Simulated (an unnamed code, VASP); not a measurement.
## One calculation of SrTiO3, two programs

The input POSCAR:

```
SrTiO3
1.0
    3.8677829865      0.0000000000      0.0000000000
    0.0000000000      3.8677829865      0.0000000000
    0.0000000000      0.0000000000      3.8677829865
Sr Ti O
1 1 3
Direct
    0.0000000000      0.0000000000      0.0000000000
    0.5000000000      0.5000000000      0.5000000000
    0.5000000000      0.5000000000      0.0000000000
    0.5000000000      0.0000000000      0.5000000000
    0.0000000000      0.5000000000      0.5000000000
```

The input INCAR.step1:

```
SYSTEM = SrTiO3
PREC = Accurate
ENCUT = 520
EDIFF = 1E-5
ISMEAR = 0
SIGMA = 0.01
LREAL = .FALSE.
LASPH = .TRUE.
NELM = 80
ALGO = Normal
ISIF = 2
LWAVE = .TRUE.
GGA = PE
NBANDS = 28
```

The input INCAR.step2:

```
SYSTEM = SrTiO3
PREC = Accurate
ENCUT = 520
EDIFF = 1E-7
ISMEAR = 0
SIGMA = 0.01
LREAL = .FALSE.
LASPH = .TRUE.
NELM = 80
ALGO = Normal
ISIF = 2
LWAVE = .FALSE.
LCHARG = .TRUE.
GGA = PE
LHFCALC = .TRUE.
HFSCREEN = 0.2079
PRECFOCK = Fast
LELF = .TRUE.
LVHAR = .TRUE.
ISTART = 1
NBANDS = 28
```

KPOINTS

```
regular mesh
0
G
  4 4 4
  0 0 0
```

Input for the unnamed code:

```yaml
crystal:
  lattice:
    - [3.8677829865, 0.0, 0.0]
    - [0.0, 3.8677829865, 0.0]
    - [0.0, 0.0, 3.8677829865]
  atoms:
    - { symbol: Sr, position: [0.0, 0.0, 0.0] }
    - { symbol: Ti, position: [0.5, 0.5, 0.5] }
    - { symbol: O, position: [0.5, 0.5, 0.0] }
    - { symbol: O, position: [0.5, 0.0, 0.5] }
    - { symbol: O, position: [0.0, 0.5, 0.5] }
kpoints:
  mp_grid: { grid: [4, 4, 4] }
  band_path:
    path: [[0.0, 0.0, 0.0], [0.0, 0.5, 0.0], [0.5, 0.5, 0.0], [0.5, 0.5, 0.5]]
    npoints: 1
hamiltonian:
  xc: hse06
scf:
  occupations: { method: fixed }
  n_extra_bands: 5
output:
  forces: true
  stress: true
  eigenvalues: true
```

Change from the starting cell: hydrostatic strain -1.0%.

Alike in both runs: task single point; functional HSE06; k mesh 4 × 4 × 4; no spin polarisation.

|  | VASP | unnamed code |
| --- | --- | --- |
| version | VASP 6.6.1 | unnamed code |
| potentials or method | VASP PAW PBE potentials, release 64 (Sr_sv, Ti_sv, O) | plane waves, PAW |
| plane-wave cutoff (eV) | 520 | 420 |
| occupations | gaussian, width 0.01 eV | fixed |
| valence electrons in the cell | 40 | 40 |

The unnamed code gave:

| Property | Result |
| --- | --- |
| gap on the k mesh at the Fermi level (eV) | 3.40 |
| pressure (GPa) | 4.2 |

Q: Estimate VASP's values.

A: gap on the k mesh at the Fermi level (eV): 3.36; pressure (GPa): 4.9.

The unnamed code's warnings: stress exchange threshold loose, stress scf threshold loose.

How long it took:

|  | unnamed code | VASP |
| --- | --- | --- |
| wall time | 13 s | not given |
| run on | 2 threads | 1 core |
| processor | AMD EPYC 7R13 (Zen 3) | Intel Xeon Platinum 8488C (Sapphire Rapids) |
| GPUs | 1 NVIDIA H100 GPU | none |
| launch command | not recorded | `mpirun -np 1 vasp_std > vasp.out` |

Each time is that of a single run on a host shared with other jobs, which can slow it. A time includes anything else that the run computed. The unnamed code was a development build.
